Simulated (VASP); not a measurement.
A run of VASP 6.6.1:

INCAR

```
PREC = Accurate
ENCUT = 500
EDIFF = 1E-6
ISMEAR = 0
SIGMA = 0.1
LREAL = F
LASPH = T
NELM = 120
ALGO = Normal
ISIF = 2
LWAVE = F
LCHARG = T
LELF = T
LVHAR = T
NBANDS = 13
GGA_COMPAT = F
```

File KPOINTS:

```
Automatic mesh
0
Gamma
  18 18 18
```

Contents of POSCAR:

```
W
1.0
   -1.5680682431      1.5680682431      1.5680682431
    1.5680682431     -1.5680682431      1.5680682431
    1.5680682431      1.5680682431     -1.5680682431
W
1
Direct
    0.0000000000      0.0000000000      0.0000000000
```

Potentials or basis: VASP PAW LDA potentials, release 64 (W_sv).

Command:

```console
$ cat potpaw_LDA.64/W_sv/POTCAR > POTCAR
$ mpirun -np 1 vasp_std > vasp.out
```

Hardware: 1 thread of Intel Xeon 8481C, with other jobs on the host.

**Question.** How long does it take, and how much memory?

**Answer.** It took 20 s on 1 thread of Intel Xeon 8481C (shared host), peak memory 0.14 GiB. Counts: scf iterations 11, k points 195.
